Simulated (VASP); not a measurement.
A run of VASP 6.6.1 is set up as follows.

Contents of POSCAR:

```
InAs
1.0
    0.0000000000      3.0538000000      3.0538000000
    3.0538000000      0.0000000000      3.0538000000
    3.0538000000      3.0538000000      0.0000000000
In As
1 1
Direct
    0.0000000000      0.0000000000      0.0000000000
    0.2500000000      0.2500000000      0.2500000000
```

File INCAR.step1:

```
  ALGO = Normal
  EDIFF = 1E-5
  ENCUT = 520
  GGA = PE
  ISIF = 2
  ISMEAR = 0
  KPAR = 4
  LASPH = True
  LCHARG = False
  LREAL = False
  LWAVE = True
  NBANDS = 16
  NELM = 80
  PREC = Accurate
  SIGMA = 0.02
```

INCAR.step2

```
  ALGO = Normal
  EDIFF = 1E-6
  ENCUT = 520
  GGA = PE
  HFSCREEN = 0.2079
  ISIF = 2
  ISMEAR = 0
  ISTART = 1
  KPAR = 4
  LASPH = True
  LCHARG = False
  LHFCALC = True
  LREAL = False
  LWAVE = False
  NBANDS = 16
  NELM = 80
  PREC = Accurate
  PRECFOCK = Normal
  SIGMA = 0.02
```

The input KPOINTS:

```
k-points
0
Gamma
  8 8 8
```

Potentials or basis: VASP PAW PBE potentials, release 64 (In_d, As).

Launch:

```bash
$ cat potpaw_PBE.64/In_d/POTCAR potpaw_PBE.64/As/POTCAR > POTCAR
$ cp INCAR.step1 INCAR
$ mpirun -np 4 vasp_std > vasp.out
$ cp INCAR.step2 INCAR
$ mpirun -np 4 vasp_std > vasp.out
```

Task: What does it give for the pressure?

Result: -0.2 GPa.

Task: What does it give for the band gap on the k mesh?

Result: 0.35 eV.

Caveat: the PAW data sets were made with another functional, which shifts forces and pressure a little; spin-orbit coupling is left out, which moves the levels of the heavy elements.

The HSE06 single point behind this (2 atoms in its input) took 66 min (wall time) on 4 MPI ranks of Intel Xeon Platinum 8488C (Sapphire Rapids). The host was shared, so the time is rough.
